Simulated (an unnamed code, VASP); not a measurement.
# Sn2TeS in VASP and in the unnamed code

POSCAR

```
Sn2TeS
1.0
    4.3218307399      0.0000000000      0.0000000000
    0.0000000000      4.3218307399      0.0000000000
    0.0000000000      0.0000000000      6.1499981106
S Sn Te
1 2 1
Direct
    0.0000000000      0.0000000000      0.0000000000
    0.0000000000      0.0000000000      0.5000000000
    0.5000000000      0.5000000000      0.0000000000
    0.5000000000      0.5000000000      0.5000000000
```

INCAR.step1

```
ALGO = Normal ; EDIFF = 1E-5
ENCUT = 520 ; GGA = PE
ISIF = 2 ; ISMEAR = 0
LASPH = True ; LCHARG = False
LREAL = False ; LWAVE = True
NBANDS = 28 ; NELM = 100
PREC = Accurate ; SIGMA = 0.01
```

INCAR.step2

```
ALGO = Normal ; EDIFF = 1E-7
ENCUT = 520 ; GGA = PE
HFSCREEN = 0.2079 ; ISIF = 2
ISMEAR = 0 ; ISTART = 1
LASPH = True ; LCHARG = False
LHFCALC = True ; LREAL = False
LWAVE = False ; NBANDS = 28
NELM = 100 ; PREC = Accurate
PRECFOCK = Normal ; SIGMA = 0.01
```

KPOINTS

```
k-points
0
Gamma
  4 4 2
```

Input for the unnamed code:

```yaml
crystal:
  lattice:
    - [4.3218307399, 0.0, 0.0]
    - [0.0, 4.3218307399, 0.0]
    - [0.0, 0.0, 6.1499981106]
  atoms:
    - { symbol: S, position: [0.0, 0.0, 0.0] }
    - { symbol: Sn, position: [0.0, 0.0, 0.5] }
    - { symbol: Te, position: [0.5, 0.5, 0.5] }
    - { symbol: Sn, position: [0.5, 0.5, 0.0] }
kpoints:
  mp_grid: { grid: [4, 4, 2] }
hamiltonian:
  xc: hse06
scf:
  occupations: { method: fixed }
  n_extra_bands: 5
output:
  forces: true
  stress: true
  eigenvalues: true
```

Alike in both runs: task single point; functional HSE06; k mesh 4 × 4 × 2; no spin polarisation.

```csv
,VASP,unnamed code
version,VASP 6.6.1,unnamed code
potentials or method,"VASP PAW PBE potentials, release 64 (S, Sn_d, Te)","plane waves, PAW"
plane-wave cutoff (eV),520,420
occupations,"gaussian, width 0.01 eV",fixed
valence electrons in the cell,40,50
```

```tsv
	VASP	unnamed code	unnamed code less VASP
gap on the k mesh at the Fermi level (eV)	0.37	0.37	-0.005
pressure (GPa)	-0.3	-0.1	+0.17
```

VASP's potentials hold 40 valence electrons a cell and the unnamed code's 50, so a difference there can come from the potentials and not from the codes. The unnamed code's warnings: stress exchange threshold loose, stress scf threshold loose.

The k mesh is coarse, so the values compare programs but aren't converged. Neither program's run includes spin-orbit coupling.

Cost of the runs:

- unnamed code: 31 s of wall time on 4 threads of an Arm Neoverse N1, started by `dft run input.yaml --threads 4 --pin off --max-ram 3686MiB --backend cpu --events-out ev --progress --plain --runs-dir out`.

Each run was timed once on a host shared with other jobs, which can slow it. A run may also have computed things that aren't shown. The unnamed code was a development build. These times show the scale of the cost.
